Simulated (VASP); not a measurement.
# AgCl (Fmm2) in VASP: further runs, part 2 of 2

VASP 6.6.1. Earlier steps stand in the parts before.

**4. Single point, PBE (atoms displaced along a vibrational mode, the cell strained)**

Contents of INCAR:

```
SYSTEM = AgCl
PREC = Accurate
ENCUT = 520
EDIFF = 1E-6
ISMEAR = 0
SIGMA = 0.05
LREAL = .FALSE.
LASPH = .TRUE.
NELM = 80
ALGO = Normal
ISIF = 2
LWAVE = .FALSE.
LCHARG = .FALSE.
GGA = PE
NBANDS = 16
```

Contents of KPOINTS:

```
Automatic mesh
0
G
  8 8 8
  0 0 0
```

Contents of POSCAR:

```
AgCl
1.0
    0.0000000000      2.8809436609      2.8060228508
    2.8809436609      0.0000000000      2.8060228508
    2.8809436609      2.8809436609      0.0000000000
Ag Cl
1 1
Direct
    0.4625801134      0.5374198866      0.5374198866
    0.1138622231     -0.1138622231     -0.1138622231
```

Potentials or basis: VASP PAW PBE potentials, release 64 (Ag, Cl).

Run with:

```sh
$ cat potpaw_PBE.64/Ag/POTCAR potpaw_PBE.64/Cl/POTCAR > POTCAR
$ mpirun -np 1 vasp_std > vasp.out
```

OUTCAR:

```text
SYSTEM = AgCl
   PREC = Accurate
   ENCUT = 520
   EDIFF = 1E-6
   ISMEAR = 0
   LREAL = .FALSE.
   LASPH = .TRUE.
   NELM = 80
   ISIF = 2
   GGA = PE

 ion  position               nearest neighbor table
   1  0.463  0.537  0.537-   2 2.01   2 2.94   2 2.94   2 3.01   2 3.01
   2  0.114  0.886  0.886-   1 2.01   1 2.94   1 2.94   1 3.01   1 3.01

  LATTYP: Found a body centered tetragonal cell.
 ALAT       =     4.0742695977
 C/A-ratio  =     1.3774360206

  Lattice vectors:

 A1 = (   0.0000000000,  -2.8809436609,  -2.8060228508)
 A2 = (   0.0000000000,   2.8809436609,  -2.8060228508)
 A3 = (   2.8809436609,   0.0000000000,   2.8060228508)

Analysis of symmetry for initial positions (statically):
=====================================================================
 Subroutine PRICEL returns:
 Original cell was already a primitive cell.

 Routine SETGRP: Setting up the symmetry group for a
 body centered tetragonal supercell.

 Subroutine GETGRP returns: Found  4 space group operations
 (whereof  4 operations were pure point group operations)
 out of a pool of 16 trial point group operations.

The static configuration has the point symmetry C_2v.

[... 161 lines left out ...]
 E-fermi :   3.4290     XC(G=0):  -9.3822

 val. band max:        3.1295047653   @ k =   0.1250   0.1250   0.0000
 cond. band min:       4.4667615694   @ k =   0.0000   0.0000   0.0000
 fundamental gap:      1.3372568041
 Fermi energy:         3.4290328257

 k-point     1 :       0.0000    0.0000    0.0000
  band No.  band energies     occupation
      1     -12.3965      2.00000
      2      -2.4712      2.00000
      3      -1.4098      2.00000
      4      -1.2945      2.00000
      5       0.3999      2.00000
      6       0.4550      2.00000
[... 433 lines left out ...]
      3      -1.5779      2.00000
      4      -1.3383      2.00000
      5       0.3118      2.00000
      6       0.4649      2.00000
[... 8 lines left out ...]
     15      15.4688      0.00000
     16      16.8918      0.00000

 [... further k-points ...]

------------------------ aborting loop because EDIFF is reached ----------------------------------------

  FORCE on cell =-STRESS in cart. coord.  units (eV):
  Direction    XX          YY          ZZ          XY          YZ          ZX
  --------------------------------------------------------------------------------------
  -------------------------------------------------------------------------------------
  Total       13.9247541     -0.2107574     -0.1715668      0.0000000      0.0000000      0.0000000
  in kB      478.9689796     -7.2494107     -5.9013729      0.0000000      0.0000000      0.0000000
  external PRESSURE =     155.2727320 kB  Pullay stress =       0.0000000 kB

 VOLUME and BASIS-vectors are now :
 -----------------------------------------------------------------------------
  energy-cutoff  :      520.00
  volume of cell :       46.58
      direct lattice vectors                 reciprocal lattice vectors
     0.000000000  2.880943661  2.806022851    -0.173554244  0.173554244  0.178188143
     2.880943661  0.000000000  2.806022851     0.173554244 -0.173554244  0.178188143
     2.880943661  2.880943661  0.000000000     0.173554244  0.173554244 -0.178188143

 POSITION                                       TOTAL-FORCE (eV/Angst)
 -----------------------------------------------------------------------------------
      3.09655      2.88094      2.80602        -6.699643      0.000000      0.000000
      5.10583      2.88094      2.80602         6.699643      0.000000      0.000000
 -----------------------------------------------------------------------------------
    total drift:                               -0.000455     -0.000000     -0.000000

  FREE ENERGIE OF THE ION-ELECTRON SYSTEM (eV)
  ---------------------------------------------------
  free  energy   TOTEN  =        -4.1221649491 eV

  energy  without entropy=       -4.1221649491  energy(sigma->0) =       -4.12216495
```

OSZICAR:

```text
N       E                     dE             d eps       ncg     rms          rms(c)
DAV:   1     0.941337048147E+02    0.94134E+02   -0.84152E+03  3048   0.100E+03
DAV:   2    -0.131052546214E+01   -0.95444E+02   -0.88736E+02  3768   0.218E+02
DAV:   3    -0.450035804463E+01   -0.31898E+01   -0.31819E+01  3840   0.417E+01
DAV:   4    -0.452275848947E+01   -0.22400E-01   -0.22398E-01  4048   0.389E+00
DAV:   5    -0.452307572851E+01   -0.31724E-03   -0.31723E-03  3736   0.457E-01    0.120E+01
DAV:   6    -0.414606733398E+01    0.37701E+00   -0.61035E-01  4232   0.112E+01    0.785E+00
DAV:   7    -0.412715681853E+01    0.18911E-01   -0.26851E-01  3848   0.333E+00    0.319E+00
DAV:   8    -0.412211308057E+01    0.50437E-02   -0.99340E-03  3760   0.934E-01    0.580E-01
DAV:   9    -0.412208788901E+01    0.25192E-04   -0.15377E-03  4032   0.392E-01    0.644E-02
DAV:  10    -0.412214357155E+01   -0.55683E-04   -0.10701E-04  4048   0.901E-02    0.312E-02
DAV:  11    -0.412216358069E+01   -0.20009E-04   -0.19456E-05  3880   0.324E-02    0.832E-03
DAV:  12    -0.412216467899E+01   -0.10983E-05   -0.19417E-06  3336   0.930E-03    0.217E-03
DAV:  13    -0.412216494912E+01   -0.27013E-06   -0.54837E-07  2960   0.551E-03
   1 F= -.41221649E+01 E0= -.41221649E+01  d E =-.286251E-19
```

stdout:

```text
POSCAR found type information on POSCAR AgCl
 POSCAR found :  2 types and       2 ions
 scaLAPACK will be used
 LDA part: xc-table for (Slater+PW92), standard interpolation
 POSCAR, INCAR and KPOINTS ok, starting setup
 FFT: planning ... GRIDC
 FFT: planning ... GRID_SOFT
 FFT: planning ... GRID
 WAVECAR not read
 entering main loop
```

Run time: 41 s. Hardware: 1 thread of Intel Xeon Platinum 8488C (Sapphire Rapids), shared host; peak memory 0.21 GiB.

What came out:

| Property | Result |
| --- | --- |
| Free energy | -4.1222 eV |
| Pressure | 15.5 GPa |
| Largest force | 6.700 eV/Å |
| Band gap on the k mesh | 1.34 eV (least direct gap 1.70 eV) |

Forces in eV/Å, atoms in the order of the input:
```
Ag  -6.700  0.000  0.000
Cl   6.700  0.000  0.000
```

Caveat: the cell differs from its parent crystal (atoms displaced along a vibrational mode, the cell strained); the stress differs along the axes, from -1 to 48 GPa; forces of over 1 eV/Å act on the atoms, so gaps and moduli don't describe the material at rest. A k mesh can miss the band edges.

**5. Single point, PBE (atoms displaced along a vibrational mode, the cell strained)**

Contents of INCAR:

```
PREC = Accurate
ENCUT = 520
EDIFF = 1E-7
ISMEAR = 0
SIGMA = 0.05
LREAL = F
LASPH = T
NELM = 60
ALGO = Normal
ISIF = 2
LWAVE = F
LCHARG = F
GGA = PE
NBANDS = 16
```

Contents of KPOINTS:

```
Automatic mesh
0
Gamma
  8 8 8
```

Contents of POSCAR:

```
AgCl
1.0
    0.0000000000      2.8809436609      2.8060228508
    2.8809436609      0.0000000000      2.8060228508
    2.8809436609      2.8809436609      0.0000000000
Ag Cl
1 1
Direct
    0.4700640907      0.5299359093      0.5299359093
    0.0910897785     -0.0910897785     -0.0910897785
```

Run with:

```sh
$ cat potpaw_PBE.64/Ag/POTCAR potpaw_PBE.64/Cl/POTCAR > POTCAR
$ mpirun -np 1 vasp_std > vasp.out
```

It took 42 s on 1 thread of Intel Xeon Platinum 8488C (Sapphire Rapids), shared host; peak memory 0.21 GiB.

The run converged. Its results:

```yaml
Free_energy: -4.9116 eV
Pressure: 6.6 GPa
Largest_force: 2.842 eV/Å
Band_gap_on_the_k_mesh: 1.27 eV (least direct gap 1.50 eV)
```

Forces in eV/Å, atoms in the order of the input:
```
Ag  -2.842  0.000  0.000
Cl   2.842  0.000  0.000
```

Stress tensor (GPa, compression positive):
```
22.01  0.00  0.00
 0.00 -1.11  0.00
 0.00  0.00 -0.98
```

Levels at points of the mesh, in eV from the valence-band top:
| k point | band 7 | band 8 | band 9 | band 10 | band 11 | band 12 |
| --- | --- | --- | --- | --- | --- | --- |
| (0.00, 0.00, 0.00) | -0.83 | -0.77 | -0.23 | 1.27 | 9.54 | 9.62 |
| (0.50, 0.00, 0.00) | -1.69 | -0.40 | -0.19 | 4.74 | 5.92 | 8.06 |
| (0.50, 0.50, 0.00) | -1.93 | -1.04 | -0.96 | 2.83 | 6.67 | 8.45 |
| (0.50, 0.00, 0.50) | -1.92 | -0.99 | -0.83 | 2.82 | 6.82 | 8.19 |
| (0.00, 0.50, 0.50) | -2.02 | -1.99 | -1.90 | 2.90 | 8.09 | 9.29 |

Caveat: the cell differs from its parent crystal (atoms displaced along a vibrational mode, the cell strained); the stress differs along the axes, from -1 to 22 GPa; forces of over 1 eV/Å act on the atoms, so gaps and moduli don't describe the material at rest. A k mesh can miss the band edges.

**6. Single point, PBE (atoms displaced along a vibrational mode, the cell strained)**

Contents of INCAR:

```
PREC = Accurate
ENCUT = 520
EDIFF = 1E-6
ISMEAR = 0
SIGMA = 0.05
LREAL = False
LASPH = True
NELM = 100
ALGO = Normal
ISIF = 2
LWAVE = False
LCHARG = False
GGA = PE
NBANDS = 16
```

KPOINTS is that of step 5.

Contents of POSCAR:

```
AgCl
1.0
    0.0000000000      2.8809436609      2.8060228508
    2.8809436609      0.0000000000      2.8060228508
    2.8809436609      2.8809436609      0.0000000000
Ag Cl
1 1
Direct
    0.4850320454      0.5149679546      0.5149679546
    0.0455448893     -0.0455448893     -0.0455448893
```

Potentials or basis: VASP PAW PBE potentials, release 64 (Ag, Cl).

Run with:

```sh
$ cat potpaw_PBE.64/Ag/POTCAR potpaw_PBE.64/Cl/POTCAR > POTCAR
$ mpirun -np 1 vasp_std > vasp.out
```

Run time: 38 s. Hardware: 1 thread of Intel Xeon Platinum 8488C (Sapphire Rapids), shared host; peak memory 0.2 GiB.

Results (log left out):

```
Free energy            : -5.3476 eV
Pressure               : -0.5 GPa
Largest force          : 0.343 eV/Å
Band gap on the k mesh : 1.04 eV (least direct gap 1.94 eV)
```

Forces on the atoms (eV/Å):
```
Ag  -0.343  0.000  0.000
Cl   0.343  0.000  0.000
```

Stress tensor (GPa, compression positive):
```
 1.80  0.00  0.00
 0.00 -1.77  0.00
 0.00  0.00 -1.68
```

Levels at points of the mesh, in eV from the valence-band top:
```tsv
k point	band 6	band 7	band 8	band 9	band 10	band 11	band 12	band 13
(0.00, 0.00, 0.00)	-2.04	-1.38	-1.38	-0.90	1.04	10.43	10.48	10.61
(0.50, 0.00, 0.00)	-1.84	-1.54	-0.11	0.00	4.60	6.09	7.93	8.18
(0.50, 0.50, 0.00)	-1.72	-1.71	-1.67	-1.42	2.65	7.62	8.57	11.39
(0.50, 0.00, 0.50)	-1.72	-1.70	-1.68	-1.35	2.66	7.78	8.30	11.39
(0.00, 0.50, 0.50)	-1.89	-1.74	-1.74	-1.71	2.67	8.22	8.59	11.03
```

Caveat: the cell differs from its parent crystal (atoms displaced along a vibrational mode, the cell strained). A k mesh can miss the band edges.

**7. Overview**

```csv
cell,gap on the mesh (eV),pressure (GPa),largest force (eV/Å)
"a = 3.995, b = 3.995, c = 4.021 Å, angles 59.8, 59.8, 60.4°, 2 atoms, atomic positions A",1.05,0.5,0.46
"a = 4.022, b = 4.022, c = 4.074 Å, angles 59.6, 59.6, 60.9°, 2 atoms, atomic positions B",0.92,-1.7,0.08
"a = 4.022, b = 4.022, c = 4.074 Å, angles 59.6, 59.6, 60.9°, 2 atoms, atomic positions C",1.34,15.5,6.70
"a = 4.022, b = 4.022, c = 4.074 Å, angles 59.6, 59.6, 60.9°, 2 atoms, atomic positions D",1.27,6.6,2.84
"a = 4.022, b = 4.022, c = 4.074 Å, angles 59.6, 59.6, 60.9°, 2 atoms, atomic positions A",1.04,-0.5,0.34
```

Alike in all rows: task single point; level PBE; potentials or basis VASP PAW PBE potentials, release 64 (Ag, Cl); no spin polarisation; k mesh 8 × 8 × 8; cutoff (eV) 520; smearing gaussian 0.05 eV.

Caveats: forces of over 1 eV/Å act on the atoms, so gaps and moduli don't describe the material at rest (at least some runs); the stress differs along the axes, from -1 to 48 GPa (at least some runs); the stress differs along the axes, from -1 to 22 GPa (at least some runs).

Total energies depend on the potentials used, so only differences within one code and one set of settings carry meaning.
